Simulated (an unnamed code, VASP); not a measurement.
## Two plane-wave programs on TiCo2

```
Ti Co
1.0
     0.00000    3.35200    3.35200
     3.35200    0.00000    3.35200
     3.35200    3.35200    0.00000
Ti Co
2 4
Cartesian
  3.3520 3.3520 3.3520
  5.0280 5.0280 5.0280
  0.8380 0.8380 0.8380
  0.8380 2.5140 2.5140
  2.5140 2.5140 0.8380
  2.5140 0.8380 2.5140
```

Alike in both runs: task relaxation of cell and atoms; functional PBEsol; k mesh 6 × 6 × 6; occupations gaussian, width 0.1 eV; collinear spin.

|  | VASP | unnamed code |
| --- | --- | --- |
| version | VASP 6.6.1 | unnamed code |
| potentials or method | VASP PAW PBE potentials, release 64 (Ti_sv, Co) | scalar-relativistic, plane waves, PAW |
| plane-wave cutoff (eV) | 600 | 420 |
| valence electrons in the cell | 60 | 92 |

```tsv
	VASP	unnamed code	unnamed code less VASP
gap on the k mesh at the Fermi level, each at its own relaxed structure (eV)	none	none	-
net moment per atom (μB)	0.00	0.04	+0.043
size of the moment on the site where the two differ most (μB)	0.00	0.08	+0.077
relaxed volume (Å³/atom)	11.68	11.73	+0.049
relaxed length of the cell vector where the two differ most in proportion (Å)	4.628	4.634	+0.0064
```

VASP's potentials were made for PBE, not for PBEsol. Site moments also hang on the region over which each program counts them. A gap of «none» marks a metal or a gap that the smearing closes. VASP's potentials hold 60 valence electrons a cell and the unnamed code's 92, so a difference there can come from the potentials and not from the codes. The unnamed code's warnings: seeded moment not kept.

Time and hardware:

- unnamed code: 72 s of wall time on 1 thread of a virtual AMD Turin (Zen 5), started by `dft run input.yaml --threads 1 --pin off --max-ram 2560MiB --backend cpu --events-out ev --progress --plain --runs-dir out`.

Each time is that of a single run on a host shared with other jobs, which can slow it. The unnamed code's time covers its whole relaxation, of 6 steps. The unnamed code was a development build.
